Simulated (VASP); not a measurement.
Here is a VASP 6.6.1 calculation.

The input POSCAR:

```
BAs
1.0
    0.0000000000      2.3885000000      2.3885000000
    2.3885000000      0.0000000000      2.3885000000
    2.3885000000      2.3885000000      0.0000000000
B As
1 1
Direct
    0.0317258626      0.0317258626      0.0317258626
    0.7500000000      0.7500000000      0.7500000000
```

The input INCAR.step1:

```
SYSTEM = BAs
PREC = Accurate
ENCUT = 550
ISMEAR = 0
SIGMA = 0.05
LREAL = .FALSE.
LASPH = .TRUE.
NELM = 120
NBANDS = 11
GGA = PE
ALGO = Normal
EDIFF = 1E-5
LWAVE = .TRUE.
LCHARG = .FALSE.
GGA_COMPAT = .FALSE.
```

File INCAR.step2:

```
SYSTEM = BAs
PREC = Accurate
ENCUT = 550
EDIFF = 1E-6
ISMEAR = 0
SIGMA = 0.05
LREAL = .FALSE.
LASPH = .TRUE.
NELM = 120
ALGO = Normal
ISIF = 2
LWAVE = .FALSE.
LCHARG = .FALSE.
METAGGA = R2SCAN
LMIXTAU = .TRUE.
NBANDS = 11
ISTART = 1
GGA_COMPAT = .FALSE.
```

KPOINTS

```
regular mesh
0
G
  10 10 10
  0 0 0
```

Potentials or basis: VASP PAW PBE potentials, release 64 (B, As).

Run with:

```bash
$ cat potpaw_PBE.64/B/POTCAR potpaw_PBE.64/As/POTCAR > POTCAR
$ cp INCAR.step1 INCAR
$ mpirun -np 1 vasp_std > vasp.out
$ cp INCAR.step2 INCAR
$ mpirun -np 1 vasp_std > vasp.out
```

Predict the pressure.

3.9 GPa.

What does it give for the largest force?

2.555 eV/Å.

What does it give for the band gap on the k mesh?

Zero (band 4 reaches 7.89 eV, above the bottom of band 5 at 7.16 eV).

Forces on the atoms (eV/Å):
```
B   -1.475 -1.475 -1.475
As   1.475  1.475  1.475
```

Caveat: the cell differs from its parent crystal (all B atoms moved +0.263 Å, as atom 1 along Cartesian [1 1 1]); the PAW data sets were made with another functional, which shifts forces and pressure a little.

The r2SCAN single point behind this (2 atoms in its input) needed 1.7 min of wall time on one MPI rank of Intel Xeon Platinum 8375C (Ice Lake). The host was shared with other jobs.
